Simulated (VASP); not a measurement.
Wanted: the native input for a VASP 6.6.1 run.

```yaml
Task: relaxation of cell and atoms
Functional: LDA
Potentials_or_basis: VASP PAW LDA potentials, release 64 (Na_pv)
Cutoff: 500 eV
k_mesh: 7 × 7 × 4
Occupations: methfessel-paxton, width 0.1 eV
Spin: no spin polarisation
Dipole_correction: no
Further_INCAR_settings: ALGO = Normal; EDIFF = 1e-07; IBRION = 2; EDIFFG = -0.03; NSW = 80; ISIF = 3
```

The structure of Na lies in POSCAR:

```
Na
1.0
    3.6602509492      0.0000000000      0.0000000000
   -1.8301254746      3.1698703062      0.0000000000
    0.0000000000      0.0000000000      5.7456104300
Na
2
Direct
    0.3333333333      0.6666666667      0.2500000000
    0.6666666667      0.3333333333      0.7500000000
```

This isn't the form of Na at room conditions, which is bcc.

These files were run (other wordings do the same):

INCAR

```
SYSTEM = Na
  PREC = Accurate
  ENCUT = 500
  EDIFF = 1E-7
  ISMEAR = 1
  SIGMA = 0.1
  LREAL = .False.
  LASPH = .True.
  NELM = 120
  ALGO = Normal
  ISIF = 3
  LWAVE = .False.
  LCHARG = .False.
  GGA = CA
  IBRION = 2
  NSW = 80
  EDIFFG = -0.03
  GGA_COMPAT = .False.
  NELMIN = 4
```

KPOINTS

```
regular mesh
0
Gamma
  7 7 4
  0 0 0
```

Potentials or basis: VASP PAW LDA potentials, release 64 (Na_pv).

Launch:

```console
$ cat potpaw_LDA.64/Na_pv/POTCAR > POTCAR
$ mpirun -np 1 vasp_std > vasp.out
```

It gave:

* Relaxed volume: 33.23 Å³/atom
* Relaxed cell: a = 3.593 Å, b = 3.593 Å, c = 5.946 Å, α = 90.00°, β = 90.00°, γ = 120.00°
* Space group after relaxing (to 0.1 Å): P6_3/mmc (No. 194)
* Energy gained by relaxing: 4.7 meV/atom
* Ionic steps: 3
* Pressure after relaxing: 0.0 GPa
* Band gap on the k mesh: zero (bands 7 and 8 overlap by 3.78 eV)

Run time: 15 s on 1 thread of Intel Xeon 8481C, with other jobs on the host, peak memory 0.15 GiB.
